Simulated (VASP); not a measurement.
Write the native input for VASP 6.6.1 that does the following.

* Task: single point
* Functional: PBE
* Dispersion: D3(BJ)
* Potentials or basis: VASP PAW PBE potentials, release 64 (Pt, S)
* Cutoff: 400 eV
* k mesh: 12 × 12 × 1
* Occupations: gaussian, width 0.1 eV
* Spin: no spin polarisation
* Dipole correction: yes
* Further INCAR settings: ALGO = Normal; EDIFF = 1e-06; NBANDS = 31; NELMDL = -8

The structure of PtS2 lies in POSCAR:

```
PtS2
1.0
    3.4282869062      0.0000000000      0.0000000000
   -1.7141434531      2.9689835522      0.0000000000
    0.0000000000      0.0000000000     23.1700237591
Pt S
2 4
Direct
    0.0000000000      0.0000000000      0.2553949017
    1.0000000000      1.0000000000      0.5162928594
    0.3333333333      0.6666666667      0.3165733430
    0.3333333333      0.6666666667      0.1942164603
    0.6666666667      0.3333333333      0.5774713008
    0.6666666667      0.3333333333      0.4551144181
```

These files were run (other wordings do the same):

INCAR

```
SYSTEM = PtS2
PREC     = Accurate       ! precision mode
ENCUT    = 400            ! plane-wave cutoff, eV
EDIFF    = 1E-6           ! SCF threshold, eV
ISMEAR   = 0              ! smearing method
SIGMA    = 0.1            ! smearing width, eV
LREAL    = .False.        ! projectors in reciprocal space
LASPH    = .True.         ! aspherical terms in the spheres
NELM     = 120            ! most SCF steps
ALGO     = Normal         ! electronic algorithm
ISIF     = 2              ! what is computed and relaxed
LWAVE    = .False.        ! write WAVECAR
LCHARG   = .False.        ! write CHGCAR
LDIPOL   = .True.       
IDIPOL   = 3            
DIPOL    = 0.5 0.5 0.386
GGA      = PE             ! functional
IVDW     = 12             ! dispersion correction
NBANDS   = 31             ! bands
GGA_COMPAT= .False.      
NELMDL   = -8
```

KPOINTS

```
regular mesh
0
Gamma
  12 12 1
  0 0 0
```

Potentials or basis: VASP PAW PBE potentials, release 64 (Pt, S).

The run is started by

```console
$ cat potpaw_PBE.64/Pt/POTCAR potpaw_PBE.64/S/POTCAR > POTCAR
$ mpirun -np 1 vasp_std > vasp.out
```

Results of the run:

- Largest force: 0.492 eV/Å
- Band gap on the k mesh: zero (bands 22 and 23 overlap by 0.70 eV)
- Dispersion energy per atom: -0.328 eV

Caveat: spin-orbit coupling is left out, which moves the levels of the heavy elements.

Wall time 2.3 min on 1 thread of Intel Xeon 8481C, on a shared host, peak memory 0.33 GiB.
